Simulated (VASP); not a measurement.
# Ta4Br: relaxation of cell and atoms with PBE

The system is Ta4Br.

```
Ta Br
1.0
    -2.89482    2.89482    2.89482
     2.89482   -2.89482    2.89482
     2.89482    2.89482   -2.89482
Ta Br
4 1
Direct
  0.00000 0.00000 0.50000
  0.50000 0.00000 0.00000
  0.50000 0.50000 0.50000
  0.00000 0.50000 0.00000
  0.00000 0.00000 0.00000
```

The cell was generated, and may not be a known phase.

```yaml
Program: VASP 6.6.1
Task: relaxation of cell and atoms
Functional: PBE
Potentials_or_basis: VASP PAW PBE potentials, release 64 (Ta_pv, Br)
Cutoff: 600 eV
k_mesh: 4 × 4 × 4
Occupations: gaussian, width 0.1 eV
Spin: no spin polarisation
Dipole_correction: no
Further_INCAR_settings: ALGO = Normal; EDIFF = 1e-06; IBRION = 2; EDIFFG = -0.04; NSW = 90; ISIF = 3
```

```json
{
 "Relaxed volume": "20.79 Å³/atom",
 "Relaxed cell": "a = 5.130 Å, b = 5.130 Å, c = 5.130 Å, α = 109.47°, β = 109.47°, γ = 109.47°",
 "Space group after relaxing (to 0.1 Å)": "Im-3m (No. 229)",
 "Energy gained by relaxing": "46.0 meV/atom",
 "Ionic steps": "4",
 "Pressure after relaxing": "0.0 GPa",
 "Band gap on the k mesh": "zero (an odd number of electrons rules out a gap without spin polarisation)"
}
```

Step by step:
| step | energy change (eV) | largest force (eV/Å) | pressure (GPa) | volume (Å³) |
| --- | --- | --- | --- | --- |
| 1 | 0.0000 | 0.0000 | 11.45 | 97.03 |
| 2 | 0.4284 | 0.0000 | -13.36 | 117.84 |
| 3 | -0.2297 | 0.0000 | -0.34 | 104.15 |
| 4 | -0.2300 | 0.0000 | -0.04 | 103.93 |

Final structure:
```
Ta Br
1.0
    -2.96180    2.96180    2.96180
     2.96180   -2.96180    2.96180
     2.96180    2.96180   -2.96180
Ta Br
4 1
Direct
  0.00000 0.00000 0.50000
  0.50000 0.00000 0.00000
  0.50000 0.50000 0.50000
  0.00000 0.50000 0.00000
  0.00000 0.00000 0.00000
```

Levels at points of the mesh, in eV from the Fermi level:
| k point | band 23 | band 24 | band 25 | band 26 | band 27 | band 28 | band 29 | band 30 |
| --- | --- | --- | --- | --- | --- | --- | --- | --- |
| (0.00, 0.00, 0.00) | -2.53 | -2.53 | 0.85 | 0.85 | 0.85 | 1.73 | 2.09 | 2.09 |
| (0.50, 0.00, 0.00) | -1.25 | -0.25 | -0.04 | 0.08 | 0.27 | 0.44 | 0.86 | 1.01 |
| (0.50, 0.50, 0.50) | -1.01 | -1.01 | 0.00 | 0.00 | 0.00 | 1.55 | 1.55 | 1.55 |

Wall time 40 s on 1 thread of Intel(R) Xeon(R) 6975P-C (Granite Rapids), with other jobs on the host, peak memory 0.26 GiB.

Caveat: the k points lie up to 0.38 Å⁻¹ apart in the final cell, too coarse for converged energies and pressures of a metal; spin-orbit coupling is left out, which moves the levels of the heavy elements.
